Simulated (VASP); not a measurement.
Set up this calculation in VASP 6.6.1, as the native input.

- Task: single point
- Functional: PBEsol
- Potentials or basis: VASP PAW PBE potentials, release 64 (W_sv, C)
- Cutoff: 520 eV
- k mesh: 10 × 10 × 1
- Occupations: gaussian, width 0.1 eV
- Spin: no spin polarisation
- Dipole correction: yes
- Further INCAR settings: ALGO = Normal; EDIFF = 1e-07; NBANDS = 31

The structure of W3C lies in POSCAR:

```
W3C
1.0
    2.7317561349      0.0000000000      0.0000000000
   -0.9105853783      2.5755243833      0.0000000000
    0.0000000000      0.0000000000     21.3158546942
W C
3 1
Direct
    0.5000000000      0.5000000000      0.1876537468
    0.0000000000      0.0000000000      0.2888907691
    0.5000000000      0.5000000000      0.3901253228
    0.8333333333      0.8333333333      0.5838778164
```

One way to write it, as run:

INCAR

```
ALGO = Normal
DIPOL = 0.5 0.5 0.363
EDIFF = 1E-7
ENCUT = 520
GGA = PS
IDIPOL = 3
ISIF = 2
ISMEAR = 0
LASPH = T
LCHARG = F
LDIPOL = T
LREAL = F
LWAVE = F
NBANDS = 31
NELM = 100
PREC = Accurate
SIGMA = 0.1
```

KPOINTS

```
k-points
0
Gamma
  10 10 1
```

Potentials or basis: VASP PAW PBE potentials, release 64 (W_sv, C).

Command:

```sh
$ cat potpaw_PBE.64/W_sv/POTCAR potpaw_PBE.64/C/POTCAR > POTCAR
$ mpirun -np 1 vasp_std > vasp.out
```

Results of the run:

```
Largest force          : 0.283 eV/Å
Band gap on the k mesh : zero (bands 23 and 24 overlap by 1.48 eV)
```

Caveat: the PAW data sets were made with another functional, which shifts forces and pressure a little; spin-orbit coupling is left out, which moves the levels of the heavy elements.

It took 9.5 min on 1 thread of Intel Xeon 8259CL (shared host), peak memory 0.31 GiB.
